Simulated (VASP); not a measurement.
MgSi2N, 8 atoms in the cell. Symmetry: Fd-3m, No. 227, cubic system. The conventional cell has a = 7.825 Å, b = 7.825 Å, c = 7.825 Å, α = 90.00°, β = 90.00°, γ = 90.00°. Mg (site symmetry -43m) has 4 Si at 1.69 Å within 2.3 Å. Si (site symmetry -3m) has 2 Mg at 1.69 Å within 2.3 Å. N (site symmetry -43m) has 12 Si at 3.24 Å and 10 Mg at 3.39 to 3.91 Å and 4 N at 3.39 Å within 4.3 Å. The cell was generated, and may not be a known phase.

| Property | Result |
| --- | --- |
| Program | VASP 6.6.1 |
| Task | single point |
| Functional | PBE |
| Potentials or basis | VASP PAW PBE potentials, release 64 (Mg, Si, N) |
| Cutoff | 600 eV |
| k mesh | 4 × 4 × 4 |
| Occupations | gaussian, width 0.1 eV |
| Spin | collinear spin, ferromagnetic start |
| Starting moments | [0.0, 0.0, 0.0, 0.0, 0.0, 0.0, 1.0, 1.0] μB |
| Dipole correction | no |
| Further INCAR settings | ALGO = Normal; EDIFF = 1e-06; NBANDS = 29 |

Potentials or basis: VASP PAW PBE potentials, release 64 (Mg, Si, N).

The run is started by

```sh
$ cat potpaw_PBE.64/Mg/POTCAR potpaw_PBE.64/Si/POTCAR potpaw_PBE.64/N/POTCAR > POTCAR
$ mpirun -np 1 vasp_std > vasp.out
```

Hardware: 1 thread of Intel(R) Xeon(R) Processor (Emerald Rapids), on a shared host.

Problem. Estimate the wall time of this run.

Solution. It took 2 min on 1 thread of Intel(R) Xeon(R) Processor (Emerald Rapids) (shared host), peak memory 0.42 GiB. Counts: scf iterations 18, k points 8.
